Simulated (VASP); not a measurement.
Set up this calculation in VASP 6.6.1, as the native input.

```yaml
Task: single point
Functional: PBE
Potentials_or_basis: VASP PAW PBE potentials, release 64 (Cd, F)
Cutoff: 520 eV
k_mesh: 8 × 8 × 8
Occupations: fermi-dirac, width 0.02 eV
Spin: no spin polarisation
Dipole_correction: no
Further_INCAR_settings: ALGO = Normal; EDIFF = 1e-06; NBANDS = 20
```

The structure of CdF2 lies in POSCAR:

```
CdF2
1.0
    0.0000000000      2.5864105711      2.5864105711
    2.5864105711      0.0000000000      2.5864105711
    2.5864105711      2.5864105711      0.0000000000
Cd F
1 2
Direct
    0.0000000000      0.0000000000      0.0000000000
    0.2500000000      0.2500000000      0.2500000000
    0.7500000000      0.7500000000      0.7500000000
```

This cell differs from its parent crystal: strain -4.0%.

One way to write it, as run:

INCAR

```
SYSTEM = CdF2
ALGO = Normal
EDIFF = 1E-6
ENCUT = 520
GGA = PE
ISIF = 2
ISMEAR = -1
LASPH = .True.
LCHARG = .False.
LREAL = .False.
LWAVE = .False.
NBANDS = 20
NELM = 100
PREC = Accurate
SIGMA = 0.02
```

KPOINTS

```
k-points
0
Gamma
  8 8 8
  0 0 0
```

Potentials or basis: VASP PAW PBE potentials, release 64 (Cd, F).

Command:

```console
$ cat potpaw_PBE.64/Cd/POTCAR potpaw_PBE.64/F/POTCAR > POTCAR
$ mpirun -np 1 vasp_std > vasp.out
```

It gave:

The pressure is 26.3 GPa and the band gap on the k mesh is 3.51 eV (least direct gap 3.82 eV).

Caveat: the cell differs from its parent crystal (strain -4.0%); the cell stands under pressure.

Run time: 11 s on 1 thread of AMD EPYC 9R45 96-Core Processor (Zen 5), with other jobs on the host, peak memory 0.13 GiB.
